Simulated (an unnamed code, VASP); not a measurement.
## Na3VS in VASP and in the unnamed code

```
Na V S
1.0
     5.58747    0.00000    0.00000
     0.00000    5.58747    0.00000
     0.00000    0.00000    5.58747
Na V S
3 1 1
Direct
  0.00000 0.50000 0.50000
  0.50000 0.00000 0.50000
  0.50000 0.50000 0.00000
  0.50000 0.50000 0.50000
  0.00000 0.00000 0.00000
```

Alike in both runs: functional PBE; k mesh 8 × 8 × 8; occupations gaussian, width 0.1 eV; collinear spin.

The unnamed code relaxed the structure, and its values are those at the end. VASP's run is a single point on that final structure, the one shown.

|  | VASP | unnamed code |
| --- | --- | --- |
| version | VASP 6.6.1 | unnamed code |
| potentials or method | VASP PAW PBE potentials, release 64 (Na_pv, V_sv, S) | scalar-relativistic, plane waves, PAW |
| plane-wave cutoff (eV) | 500 | 420 |
| valence electrons in the cell | 40 | 46 |

|  | VASP | unnamed code | unnamed code less VASP |
| --- | --- | --- | --- |
| gap on the k mesh at the Fermi level (eV) | none | none | - |
| pressure (GPa) | 0.0 | 0.0 | +0.02 |
| net moment per atom (μB) | 0.81 | 0.81 | 0.000 |
| size of the moment on the site where the two differ most (μB) | 0.14 | 0.24 | +0.096 |

Site moments also hang on the region over which each program counts them. A gap of «none» marks a metal or a gap that the smearing closes. VASP's potentials hold 40 valence electrons a cell and the unnamed code's 46, so a difference there can come from the potentials and not from the codes. The unnamed code's warnings: given moment on shells.

Time and hardware:

|  | VASP | unnamed code |
| --- | --- | --- |
| wall time | not given | 54 s |
| run on | 1 core | 1 thread |
| processor | Intel Xeon 8259CL | Arm Neoverse V2 |
| launch command | `mpirun -np 1 vasp_std > vasp.out` | `dft run input.yaml --threads 1 --pin off --max-ram 2048MiB --backend cpu --events-out ev --progress --plain --runs-dir out` |

Each run was timed once on a host shared with other jobs, which can slow it. The unnamed code's time covers its whole relaxation, of 2 steps. The unnamed code was a development build. These times show the scale of the cost.
